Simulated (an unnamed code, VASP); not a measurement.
## Two plane-wave programs on CoSn

Contents of INCAR:

```
PREC = Accurate ; ENCUT = 520
EDIFF = 1E-6 ; ISMEAR = 0
SIGMA = 0.15 ; LREAL = F
LASPH = T ; NELM = 100
ALGO = Fast ; ISIF = 2
LWAVE = F ; LCHARG = F
GGA = PE ; NBANDS = 44
```

KPOINTS

```
regular mesh
0
Gamma
  12 12 12
```

Contents of POSCAR:

```
CoSn
1.0
    5.7203118071      0.0000000000      0.0000000000
   -2.8601559036      4.9539353425      0.0000000000
    0.0000000000      0.0000000000      4.5687106922
Co Sn
3 3
Direct
    0.0000000000      0.5000000000      0.0000000000
    0.5000000000      0.5000000000      0.0000000000
    0.5000000000      0.0000000000      0.0000000000
    0.6666666667      0.3333333333      0.5000000000
    0.3333333333      0.6666666667      0.5000000000
    0.0000000000      0.0000000000      0.0000000000
```

Input for the unnamed code:

```yaml
crystal:
  lattice:
    - [5.7203118071, 0.0, 0.0]
    - [-2.8601559036, 4.9539353425, 0.0]
    - [0.0, 0.0, 4.5687106922]
  atoms:
    - { symbol: Co, position: [0.0, 0.5, 0.0] }
    - { symbol: Co, position: [0.5, 0.5, 0.0] }
    - { symbol: Co, position: [0.5, 0.0, 0.0] }
    - { symbol: Sn, position: [0.6666666667, 0.3333333333, 0.5] }
    - { symbol: Sn, position: [0.3333333333, 0.6666666667, 0.5] }
    - { symbol: Sn, position: [0.0, 0.0, 0.0] }
basis:
  ecutwfc: 420
kpoints:
  mp_grid: { grid: [12, 12, 12] }
hamiltonian:
  xc: pbe
scf:
  occupations: { method: gaussian, width: 0.15 }
output:
  forces: true
  stress: true
  eigenvalues: true
```

Change from the starting cell: strain +0.080 along x and y, +0.080 along z, atoms carried along.

Alike in both runs: task single point; functional PBE; k mesh 12 × 12 × 12; occupations gaussian, width 0.15 eV; no spin polarisation.

```csv
,VASP,unnamed code
version,VASP 6.6.1,unnamed code
potentials or method,"VASP PAW PBE potentials, release 64 (Co, Sn_d)","scalar-relativistic, plane waves, PAW"
plane-wave cutoff (eV),520,420
valence electrons in the cell,69,93
```

```csv
,VASP,unnamed code,unnamed code less VASP
gap on the k mesh at the Fermi level (eV),none,none,-
pressure (GPa),-16.7,-16.6,+0.02
"traceless stress, the component that is largest in VASP (GPa)",0.13,0.18,+0.051
```

A gap of «none» marks a metal or a gap that the smearing closes. VASP's potentials hold 69 valence electrons a cell and the unnamed code's 93, so a difference there can come from the potentials and not from the codes.

Cost of the runs:

|  | unnamed code | VASP |
| --- | --- | --- |
| wall time | 56 s | not given |
| run on | 2 threads | 1 core |
| processor | Intel Xeon at 2.5 GHz (Skylake/Cascade Lake) | Intel Xeon 8259CL |
| launch command | `dft run input.yaml --threads 2 --pin off --max-ram 5120MiB --backend cpu --events-out ev --progress --plain --runs-dir out` | `mpirun -np 1 vasp_std > vasp.out` |

Each time is that of a single run on a host shared with other jobs, which can slow it. A time includes anything else that the run computed. The unnamed code was a development build. These times show the scale of the cost.
